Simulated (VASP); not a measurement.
# WSe2 in VASP: single point with PBE+D3(BJ)

Aim: the single point of WSe2 with PBE+D3(BJ).

Everything below comes from runs of VASP 6.6.1. Logs are shortened: lines on timing, memory, paths and dates and some standing lists are left out, and cuts for length are marked.

### Step 1. The cell of the first run

The cell holds a slab with vacuum, 6 atoms: a = 3.285 Å, b = 3.285 Å, c = 24.239 Å, α = 90.00°, β = 90.00°, γ = 120.00°.

### Step 2. Single point, PBE+D3(BJ) (layers slid over each other)

File INCAR:

```
SYSTEM = WSe2
PREC = Accurate ; ENCUT = 520
EDIFF = 1E-6 ; ISMEAR = 0
SIGMA = 0.05 ; LREAL = .False.
LASPH = .True. ; NELM = 80
ALGO = Normal ; ISIF = 2
LWAVE = .False. ; LCHARG = .False.
LDIPOL = .True. ; IDIPOL = 3
DIPOL = 0.5 0.5 0.398 ; GGA = PE
IVDW = 12 ; NBANDS = 35
```

File KPOINTS:

```
regular mesh
0
Gamma
  9 9 1
  0 0 0
```

File POSCAR:

```
WSe2
1.0
    3.2854928007      0.0000000000      0.0000000000
   -1.6427464003      2.8453202293      0.0000000000
    0.0000000000      0.0000000000     24.2386464730
Se W
4 2
Direct
    0.3333333333      0.6666666667      0.1856539310
    0.3333333333      0.6666666667      0.3246601763
    0.6666666667      1.3333333333      0.4715330639
    0.6666666667      1.3333333333      0.6105393092
    0.6666666667      0.3333333333      0.2551570536
    1.0000000000      1.0000000000      0.5410361865
```

Potentials or basis: VASP PAW PBE potentials, release 64 (Se, W_sv).

The run is started by

```bash
$ cat potpaw_PBE.64/Se/POTCAR potpaw_PBE.64/W_sv/POTCAR > POTCAR
$ mpirun -np 1 vasp_std > vasp.out
```

OUTCAR:

```text
SYSTEM = WSe2
   PREC = Accurate
   ENCUT = 520
   EDIFF = 1E-6
   ISMEAR = 0
   LREAL = .False.
   LASPH = .True.
   NELM = 80
   ISIF = 2
   GGA = PE
   IVDW = 12
 IVDW          = 12

 ion  position               nearest neighbor table
   1  0.333  0.667  0.186-   5 2.54   5 2.54   5 2.54
   2  0.333  0.667  0.325-   5 2.54   5 2.54   5 2.54
   3  0.667  0.333  0.472-   6 2.54   6 2.54   6 2.54
   4  0.667  0.333  0.611-   6 2.54   6 2.54   6 2.54
   5  0.667  0.333  0.255-   1 2.54   1 2.54   1 2.54   2 2.54   2 2.54   2 2.54
   6  0.000  0.000  0.541-   3 2.54   3 2.54   3 2.54   4 2.54   4 2.54   4 2.54

  LATTYP: Found a hexagonal cell.
 ALAT       =     3.2854928007
 C/A-ratio  =     7.3774766659

  Lattice vectors:

 A1 = (   3.2854928007,   0.0000000000,   0.0000000000)
 A2 = (  -1.6427464003,   2.8453202293,   0.0000000000)
 A3 = (   0.0000000000,   0.0000000000,  24.2386464730)

Analysis of symmetry for initial positions (statically):
=====================================================================
 Subroutine PRICEL returns:
 Original cell was already a primitive cell.

 Routine SETGRP: Setting up the symmetry group for a
 hexagonal supercell.

 Subroutine GETGRP returns: Found  6 space group operations
 (whereof  6 operations were pure point group operations)
 out of a pool of 24 trial point group operations.

The static configuration has the point symmetry C_3v.

Analysis of symmetry for dynamics (positions and initial velocities):
=====================================================================
 Subroutine PRICEL returns:
 Original cell was already a primitive cell.

 Routine SETGRP: Setting up the symmetry group for a
 hexagonal supercell.

 Subroutine GETGRP returns: Found  6 space group operations
 (whereof  6 operations were pure point group operations)
 out of a pool of 24 trial point group operations.

The dynamic configuration has the point symmetry C_3v.

 Subroutine INISYM returns: Found  6 space group operations
 (whereof  6 operations are pure point group operations),
 and found     1 'primitive' translations

----------------------------------------------------------------------------------------

                                     Primitive cell

  volume of cell :     226.5896

  direct lattice vectors                    reciprocal lattice vectors
     3.285492801  0.000000000  0.000000000     0.304368343  0.175727145  0.000000000
    -1.642746400  2.845320229  0.000000000     0.000000000  0.351454290  0.000000000
     0.000000000  0.000000000 24.238646473     0.000000000  0.000000000  0.041256429
[... 91 lines left out ...]
   NUPDOWN=      -1.0000    fix difference up-down
   EMIN   =  10.00;   EMAX   =-10.00  energy-range for DOS
   EFERMI =   0.00;   METHOD = LEGACY
   ISMEAR =     0;   SIGMA  =   0.05  broadening in eV -4-tet -1-fermi 0-gaus
   EFERMI_NEDOS =   21; number of points for ismear=-14 and -15
   IALGO  =     38    algorithm
   IMIX   =      4    mixing-type and parameters
     AMIX     =   0.40;   BMIX     =  1.00
     AMIX_MAG =   1.60;   BMIX_MAG =  1.00
  volume/ion in A,a.u.               =      37.76       254.85
  Fermi-wavevector in a.u.,A,eV,Ry     =   1.002296  1.894065 13.668372  1.004597
  Thomas-Fermi vector in A             =   2.134774
   LORBIT       =      0    0 simple, 1 ext, 2 COOP (PROOUT), +10 PAW based schemes
   GGA     = PE    functional components
   LHFCALC =     F    Hartree Fock is set to
   AEXX    =    0.0000 exact exchange contribution
   IVDW    =    12    specifies the selected vdW correction
   LEPSILON=     F    determine dielectric tensor
   LRPA    =     F    only Hartree local field effects (RPA)
 non-spin polarized calculation
 Gauss-broadening in eV      SIGMA  =   0.05
  energy-cutoff  :      520.00
  volume of cell :      226.59
 maximum number of plane-waves:      6144
   NGX = 13   NGY = 13   NGZ = 91

 dipolmoment           0.000000      0.000000     -0.000001 electrons x Angstroem

 number of electron      51.9999989 magnetization

 dipolmoment           0.000000      0.000000      0.001180 electrons x Angstroem

 Free energy of the ion-electron system (eV)
  ---------------------------------------------------
  ext. energy  EPLUGINS =         0.00000000
  ---------------------------------------------------
  free energy    TOTEN  =       -43.21406817 eV

  energy without entropy =      -43.21406817  energy(sigma->0) =      -43.21406817

 E-fermi :   1.1160     XC(G=0):  -6.2689

 val. band max:        0.8676531848   @ k =   0.3333   0.3333   0.0000
 cond. band min:       2.4335421843   @ k =   0.2222   0.1111   0.0000
 fundamental gap:      1.5658889995
 Fermi energy:         1.1160301880

 k-point     1 :       0.0000    0.0000    0.0000
  band No.  band energies     occupation
      1     -73.1927      2.00000
      2     -73.1713      2.00000
      3     -37.4387      2.00000
      4     -37.4168      2.00000
      5     -37.3041      2.00000
      6     -37.3041      2.00000
[... 445 lines left out ...]
     34       5.8292      0.00000
     35       6.4834      0.00000

------------------------ aborting loop because EDIFF is reached ----------------------------------------

 vacuum level on the upper side and lower side of the slab       (xc-potential included)        -0.107        -0.130

 Edisp (eV)   -2.31243

 E8    (eV) :    -1.0631

  FORCE on cell =-STRESS in cart. coord.  units (eV):
  Direction    XX          YY          ZZ          XY          YZ          ZX
  --------------------------------------------------------------------------------------
  -------------------------------------------------------------------------------------
  Total       0.00330     0.00330    -0.40364     0.00000    -0.00000     0.00000
  in kB       0.02336     0.02336    -2.85405     0.00000    -0.00000     0.00000
  external pressure =       -0.94 kB  Pullay stress =        0.00 kB

 VOLUME and BASIS-vectors are now :
 -----------------------------------------------------------------------------
  energy-cutoff  :      520.00
  volume of cell :      226.59
      direct lattice vectors                 reciprocal lattice vectors
     3.285492801  0.000000000  0.000000000     0.304368343  0.175727145  0.000000000
    -1.642746400  2.845320229  0.000000000     0.000000000  0.351454290  0.000000000
     0.000000000  0.000000000 24.238646473     0.000000000  0.000000000  0.041256429

 POSITION                                       TOTAL-FORCE (eV/Angst)
 -----------------------------------------------------------------------------------
     -0.00000      1.89688      4.50000        -0.000000     -0.000000     -0.036535
     -0.00000      1.89688      7.86932         0.000000      0.000000      0.136003
      1.64275      0.94844     11.42932        -0.000000      0.000000     -0.130174
      1.64275      0.94844     14.79865         0.000000     -0.000000      0.039579
      1.64275      0.94844      6.18466         0.000000      0.000000      0.034779
      0.00000      0.00000     13.11398        -0.000000      0.000000     -0.043652
 -----------------------------------------------------------------------------------
    total drift:                               -0.000001      0.000000     -0.000666

  FREE ENERGIE OF THE ION-ELECTRON SYSTEM (eV)
  ---------------------------------------------------
  free  energy   TOTEN  =       -45.5264949761 eV

  energy  without entropy=      -45.5264949761  energy(sigma->0) =      -45.52649498

 vacuum level on the upper side and lower side of the slab         5.844         5.822
```

Run time: 2 min. Hardware: 1 thread of AMD EPYC 7R13 (Zen 3), shared host; peak memory 0.32 GiB.

Results:

```
Free energy                : -45.5265 eV
Largest force              : 0.136 eV/Å
Band gap on the k mesh     : 1.57 eV (least direct gap 1.65 eV)
Dispersion energy per atom : -0.385 eV
```

Forces in eV/Å, atoms in the order of the input:
```
Se   0.000  0.000 -0.037
Se   0.000  0.000  0.136
Se   0.000  0.000 -0.130
Se   0.000  0.000  0.040
W    0.000  0.000  0.035
W    0.000  0.000 -0.044
```

Caveat: the cell differs from its parent crystal (layers slid over each other); spin-orbit coupling is left out, which moves the levels of the heavy elements.
